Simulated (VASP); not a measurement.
ZnS: single point with r2SCAN

Crystal: ZnS.

```
Zn S
1.0
     3.76934    0.00000    0.00000
    -1.88467    3.26435    0.00000
     0.00000    0.00000    6.18353
Zn S
2 2
Direct
  0.33333 0.66667 0.00046
  0.66667 0.33333 0.50046
  0.33333 0.66667 0.37454
  0.66667 0.33333 0.87454
```

```yaml
Program: VASP 6.6.1
Task: single point
Functional: r2SCAN
Potentials_or_basis: VASP PAW PBE potentials, release 64 (Zn, S)
Cutoff: 550 eV
k_mesh: 6 × 6 × 4
Occupations: gaussian, width 0.01 eV
Spin: no spin polarisation
Dipole_correction: no
Further_INCAR_settings: ALGO = Normal; EDIFF = 1e-06; NBANDS = 26
```

```json
{"Pressure": "2.5 GPa", "Band gap on the k mesh": "2.93 eV"}
```

Stress tensor (GPa, compression positive):
```
2.47 0.00 0.00
0.00 2.47 0.00
0.00 0.00 2.57
```

Levels at points of the mesh, in eV from the valence-band top:
| k point | band 15 | band 16 | band 17 | band 18 | band 19 | band 20 | band 21 | band 22 |
| --- | --- | --- | --- | --- | --- | --- | --- | --- |
| (0.00, 0.00, 0.00) | -0.97 | -0.09 | 0.00 | 0.00 | 2.93 | 3.67 | 6.77 | 6.77 |
| (0.50, 0.00, 0.00) | -3.50 | -2.42 | -1.82 | -0.96 | 4.01 | 4.85 | 5.42 | 7.35 |
| (0.00, 0.00, 0.50) | -0.51 | -0.51 | -0.51 | -0.51 | 4.20 | 4.20 | 7.24 | 7.24 |
| (0.50, 0.00, 0.50) | -1.76 | -1.76 | -1.74 | -1.74 | 3.96 | 3.96 | 5.64 | 5.64 |

It took 2.5 min on 1 thread of Intel(R) Xeon(R) Processor (Emerald Rapids) (shared host), peak memory 0.22 GiB.

Caveat: the PAW data sets were made with another functional, which shifts forces and pressure a little.
